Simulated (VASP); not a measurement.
# TaBiP3 (Pm-3m) in VASP: single point with PBEsol

Aim: the single point of TaBiP3 with PBEsol.

Everything below comes from runs of VASP 6.6.1. Logs are shortened: lines on timing, memory, paths and dates and some standing lists are left out, and cuts for length are marked.

## Step 1: The cell of the first run

The structure is cubic, space group Pm-3m (No. 221). The conventional cell has a = 4.531 Å, b = 4.531 Å, c = 4.531 Å, α = 90.00°, β = 90.00°, γ = 90.00°. Bi (site symmetry m-3m) has 12 P at 3.20 Å and 8 Ta at 3.92 Å within 4.2 Å. Within 3.0 Å of Ta (site symmetry m-3m) lie 6 P at 2.27 Å. Within 3.0 Å of P (site symmetry 4/mmm) lie 2 Ta at 2.27 Å.

## Step 2: Single point, PBEsol

Contents of INCAR:

```
PREC = Accurate
ENCUT = 500
EDIFF = 1E-6
ISMEAR = 1
SIGMA = 0.0329
LREAL = False
LASPH = True
NELM = 120
ALGO = Normal
ISIF = 2
LWAVE = False
LCHARG = True
GGA = PS
LELF = True
LVHAR = True
NBANDS = 28
GGA_COMPAT = False
```

Contents of KPOINTS:

```
Automatic mesh
0
Gamma
  8 8 8
```

Contents of POSCAR:

```
TaBiP3
1.0
    4.5309210000      0.0000000000      0.0000000000
    0.0000000000      4.5309210000      0.0000000000
    0.0000000000      0.0000000000      4.5309210000
Bi Ta P
1 1 3
Direct
    0.0000000000      0.0000000000      0.0000000000
    0.5000000000      0.5000000000      0.5000000000
    0.0000000000      0.5000000000      0.5000000000
    0.5000000000      0.0000000000      0.5000000000
    0.5000000000      0.5000000000      0.0000000000
```

Potentials or basis: VASP PAW PBE potentials, release 64 (Bi_d, Ta_pv, P).

Run with:

```bash
$ cat potpaw_PBE.64/Bi_d/POTCAR potpaw_PBE.64/Ta_pv/POTCAR potpaw_PBE.64/P/POTCAR > POTCAR
$ mpirun -np 1 vasp_std > vasp.out
```

OUTCAR:

```text
PREC = Accurate
   ENCUT = 500
   EDIFF = 1E-6
   ISMEAR = 1
   LREAL = False
   LASPH = True
   NELM = 120
   ISIF = 2
   GGA = PS

 ion  position               nearest neighbor table
   1  0.000  0.000  0.000-   3 3.20   4 3.20   5 3.20   3 3.20   4 3.20   3 3.20   5 3.20   3 3.20
                             4 3.20   5 3.20   4 3.20   5 3.20
   2  0.500  0.500  0.500-   3 2.27   4 2.27   5 2.27   5 2.27   4 2.27   3 2.27
   3  0.000  0.500  0.500-   2 2.27   2 2.27   1 3.20   1 3.20   1 3.20   1 3.20
   4  0.500  0.000  0.500-   2 2.27   2 2.27   1 3.20   1 3.20   1 3.20   1 3.20
   5  0.500  0.500  0.000-   2 2.27   2 2.27   1 3.20   1 3.20   1 3.20   1 3.20

  LATTYP: Found a simple cubic cell.
 ALAT       =     4.5309210000

  Lattice vectors:

 A1 = (   4.5309210000,   0.0000000000,   0.0000000000)
 A2 = (   0.0000000000,   4.5309210000,   0.0000000000)
 A3 = (   0.0000000000,   0.0000000000,   4.5309210000)

Analysis of symmetry for initial positions (statically):
=====================================================================
 Subroutine PRICEL returns:
 Original cell was already a primitive cell.

 Routine SETGRP: Setting up the symmetry group for a
 simple cubic supercell.

 Subroutine GETGRP returns: Found 48 space group operations
 (whereof 48 operations were pure point group operations)
 out of a pool of 48 trial point group operations.

The static configuration has the point symmetry O_h .

Analysis of symmetry for dynamics (positions and initial velocities):
=====================================================================
 Subroutine PRICEL returns:
 Original cell was already a primitive cell.

 Routine SETGRP: Setting up the symmetry group for a
 simple cubic supercell.

 Subroutine GETGRP returns: Found 48 space group operations
 (whereof 48 operations were pure point group operations)
 out of a pool of 48 trial point group operations.

The dynamic configuration has the point symmetry O_h .

 Subroutine INISYM returns: Found 48 space group operations
 (whereof 48 operations are pure point group operations),
 and found     1 'primitive' translations

----------------------------------------------------------------------------------------

                                     Primitive cell

  volume of cell :      93.0164

  direct lattice vectors                    reciprocal lattice vectors
     4.530921000  0.000000000  0.000000000     0.220705680  0.000000000  0.000000000
     0.000000000  4.530921000  0.000000000     0.000000000  0.220705680  0.000000000
     0.000000000  0.000000000  4.530921000     0.000000000  0.000000000  0.220705680

  length of vectors
     4.530921000  4.530921000  4.530921000     0.220705680  0.220705680  0.220705680

  position of ions in fractional coordinates (direct lattice)
     0.000000000  0.000000000  0.000000000
     0.500000000  0.500000000  0.500000000
     0.000000000  0.500000000  0.500000000
     0.500000000  0.000000000  0.500000000
     0.500000000  0.500000000  0.000000000

  ion indices of the primitive-cell ions
   primitive index   ion index
                 1           1
                 2           2
                 3           3
                 4           4
                 5           5

----------------------------------------------------------------------------------------

 KPOINTS: Automatic mesh

Automatic generation of k-mesh.
 Grid dimensions read from file:
 generate k-points for:    8    8    8

 Generating k-lattice:

  Cartesian coordinates                     Fractional coordinates (reciprocal lattice)
     0.027588210  0.000000000  0.000000000     0.125000000  0.000000000  0.000000000
     0.000000000  0.027588210  0.000000000     0.000000000  0.125000000  0.000000000
     0.000000000  0.000000000  0.027588210     0.000000000  0.000000000  0.125000000

  Length of vectors
     0.027588210  0.027588210  0.027588210

  Shift w.r.t. Gamma in fractional coordinates (k-lattice)
     0.000000000  0.000000000  0.000000000

 Subroutine IBZKPT returns following result:
 ===========================================

 Found     35 irreducible k-points:

 Following reciprocal coordinates:
            Coordinates               Weight
  0.000000  0.000000  0.000000      1.000000
  0.125000  0.000000  0.000000      6.000000
  0.250000  0.000000  0.000000      6.000000
  0.375000  0.000000  0.000000      6.000000
  0.500000  0.000000  0.000000      3.000000
  0.125000  0.125000  0.000000     12.000000
[... 16 lines left out ...]
  0.375000  0.375000  0.125000     24.000000
  0.500000  0.375000  0.125000     24.000000
 [... further k-points ...]
   k-points           NKPTS =     35   k-points in BZ     NKDIM =     35   number of bands    NBANDS=     28
   number of dos      NEDOS =    301   number of ions     NIONS =      5
   total plane-waves  NPLWV =  46656
   dimension x,y,z NGX =    36 NGY =   36 NGZ =   36
   dimension x,y,z NGXF=    72 NGYF=   72 NGZF=   72
   ions per type =               1   1   3
   NGX,Y,Z   is equivalent  to a cutoff of  13.21, 13.21, 13.21 a.u.
   NGXF,Y,Z  is equivalent  to a cutoff of  26.42, 26.42, 26.42 a.u.
 SYSTEM =  unknown system
   PREC   = accura    normal or accurate (medium, high low for compatibility)
   ISTART =      0    job   : 0-new  1-cont  2-samecut
   ICHARG =      2    charge: 1-file 2-atom 10-const
   ISPIN  =      1    spin polarized calculation?
   LNONCOLLINEAR =      F non collinear calculations
   LSORBIT =      F    spin-orbit coupling
   LASPH  =      T    aspherical Exc in radial PAW
   ENCUT  =  500.0 eV  36.75 Ry    6.06 a.u.   8.26  8.26  8.26*2*pi/ulx,y,z
   NELM   =    120;   NELMIN=  2; NELMDL= -5     # of ELM steps
   EDIFF  = 0.1E-05   stopping-criterion for ELM
   LREAL  =      F    real-space projection
   EDIFFG = 0.1E-04   stopping-criterion for IOM
   NSW    =      0    number of steps for IOM
   IBRION =     -1    ionic relax: 0-MD 1-quasi-New 2-CG
   NFREE  =      0    steps in history (QN), initial steepest desc. (CG)
   ISIF   =      2    stress and relaxation
   ISYM   =      2    0-nonsym 1-usesym 2-fastsym
   POTIM  = 0.5000    time-step for ionic-motion
   TEBEG  =    0.0;   TEEND  =   0.0 temperature during run
   PSTRESS=    0.0 pullay stress
   NELECT =      41.0000    total number of electrons
   NUPDOWN=      -1.0000    fix difference up-down
   EMIN   =  10.00;   EMAX   =-10.00  energy-range for DOS
   EFERMI =   0.00;   METHOD = LEGACY
   ISMEAR =     1;   SIGMA  =   0.03  broadening in eV -4-tet -1-fermi 0-gaus
   EFERMI_NEDOS =   21; number of points for ismear=-14 and -15
   IALGO  =     38    algorithm
   IMIX   =      4    mixing-type and parameters
     AMIX     =   0.40;   BMIX     =  1.00
     AMIX_MAG =   1.60;   BMIX_MAG =  1.00
  volume/ion in A,a.u.               =      18.60       125.54
  Fermi-wavevector in a.u.,A,eV,Ry     =   1.245899  2.354408 21.119850  1.552265
  Thomas-Fermi vector in A             =   2.380101
   LORBIT       =      0    0 simple, 1 ext, 2 COOP (PROOUT), +10 PAW based schemes
   GGA     = PS    functional components
   LHFCALC =     F    Hartree Fock is set to
   AEXX    =    0.0000 exact exchange contribution
   IVDW    =     0    specifies the selected vdW correction
   LEPSILON=     F    determine dielectric tensor
   LRPA    =     F    only Hartree local field effects (RPA)
 non-spin polarized calculation
 Methfessel and Paxton  Order N= 1 SIGMA  =   0.03
  energy-cutoff  :      500.00
  volume of cell :       93.02
 maximum number of plane-waves:      2383
 NGX is ok and might be reduce to    36

 number of electron      41.0000003 magnetization

 Free energy of the ion-electron system (eV)
  ---------------------------------------------------
  ext. energy  EPLUGINS =         0.00000000
  ---------------------------------------------------
  free energy    TOTEN  =       -31.33593121 eV

  energy without entropy =      -31.33531469  energy(sigma->0) =      -31.33572570

 E-fermi :   7.9407     XC(G=0): -11.2543

 val. band max:        7.9389579048   @ k =   0.3750   0.2500   0.0000
 cond. band min:       7.9640572553   @ k =   0.5000   0.2500   0.0000
 fundamental gap:      0.0250993505
 Fermi energy:         7.9406698132

 k-point     1 :       0.0000    0.0000    0.0000
  band No.  band energies     occupation
      1     -26.1070      2.00000
      2     -26.1070      2.00000
      3     -26.1070      2.00000
      4     -15.3830      2.00000
      5     -15.3830      2.00000
      6     -15.3730      2.00000
[... 20 lines left out ...]
     27      12.0919      0.00000
     28      12.0919      0.00000

 k-point     2 :       0.1250    0.0000    0.0000
  band No.  band energies     occupation
      1     -26.1103      2.00000
      2     -26.1069      2.00000
      3     -26.1069      2.00000
      4     -15.3828      2.00000
      5     -15.3815      2.00000
      6     -15.3735      2.00000
[... 20 lines left out ...]
     27      11.7305      0.00000
     28      11.7305      0.00000

 k-point     3 :       0.2500    0.0000    0.0000
  band No.  band energies     occupation
      1     -26.1184      2.00000
      2     -26.1067      2.00000
      3     -26.1067      2.00000
      4     -15.3824      2.00000
      5     -15.3778      2.00000
      6     -15.3747      2.00000
[... 20 lines left out ...]
     27      11.2581      0.00000
     28      11.2581      0.00000

 k-point     4 :       0.3750    0.0000    0.0000
  band No.  band energies     occupation
      1     -26.1265      2.00000
      2     -26.1065      2.00000
      3     -26.1065      2.00000
      4     -15.3820      2.00000
      5     -15.3758      2.00000
      6     -15.3758      2.00000
[... 578 lines left out ...]
     27      12.0785      0.00000
     28      13.2025      0.00000

 k-point    23 :       0.3750    0.3750    0.1250
  band No.  band energies     occupation
      1     -26.1258      2.00000
      2     -26.1257      2.00000
      3     -26.1093      2.00000
      4     -15.3804      2.00000
      5     -15.3765      2.00000
      6     -15.3765      2.00000
[... 20 lines left out ...]
     27      12.1587      0.00000
     28      13.2320      0.00000

 k-point    24 :       0.5000    0.3750    0.1250
  band No.  band energies     occupation
      1     -26.1291      2.00000
      2     -26.1256      2.00000
      3     -26.1092      2.00000
      4     -15.3812      2.00000
      5     -15.3770      2.00000
      6     -15.3764      2.00000
[... 20 lines left out ...]
     27      12.3588      0.00000
     28      13.1649      0.00000

 [... further k-points ...]

------------------------ aborting loop because EDIFF is reached ----------------------------------------

  FORCE on cell =-STRESS in cart. coord.  units (eV):
  Direction    XX          YY          ZZ          XY          YZ          ZX
  --------------------------------------------------------------------------------------
  -------------------------------------------------------------------------------------
  Total       13.8592132     13.8592132     13.8592132     -0.0000000     -0.0000000      0.0000000
  in kB      238.7204857    238.7204857    238.7204857     -0.0000000     -0.0000000      0.0000000
  external PRESSURE =     238.7204857 kB  Pullay stress =       0.0000000 kB

 VOLUME and BASIS-vectors are now :
 -----------------------------------------------------------------------------
  energy-cutoff  :      500.00
  volume of cell :       93.02
      direct lattice vectors                 reciprocal lattice vectors
     4.530921000  0.000000000  0.000000000     0.220705680  0.000000000  0.000000000
     0.000000000  4.530921000  0.000000000     0.000000000  0.220705680  0.000000000
     0.000000000  0.000000000  4.530921000     0.000000000  0.000000000  0.220705680

 POSITION                                       TOTAL-FORCE (eV/Angst)
 -----------------------------------------------------------------------------------
      0.00000      0.00000      0.00000         0.000000      0.000000      0.000000
      2.26546      2.26546      2.26546         0.000000      0.000000      0.000000
      0.00000      2.26546      2.26546         0.000000      0.000000      0.000000
      2.26546      0.00000      2.26546         0.000000      0.000000      0.000000
      2.26546      2.26546      0.00000         0.000000      0.000000      0.000000
 -----------------------------------------------------------------------------------
    total drift:                                0.000000      0.000000      0.000000

  FREE ENERGIE OF THE ION-ELECTRON SYSTEM (eV)
  ---------------------------------------------------
  free  energy   TOTEN  =       -31.3359312070 eV

  energy  without entropy=      -31.3353146857  energy(sigma->0) =      -31.33572570
```

Run time: 59 s. Hardware: 1 thread of Intel Xeon (Emerald Rapids), shared host; peak memory 0.26 GiB.

What came out:

```yaml
Free_energy: -31.3359 eV
Pressure: 23.9 GPa
Band_gap_on_the_k_mesh: zero (an odd number of electrons rules out a gap without spin polarisation)
```

Caveat: the cell stands under pressure; the PAW data sets were made with another functional, which shifts forces and pressure a little; spin-orbit coupling is left out, which moves the levels of the heavy elements; an odd number of electrons without spin polarisation forces a metal; a magnetic or distorted state may lie lower.

The gap in the log of VASP goes by the Fermi energy; the results here count the filled bands.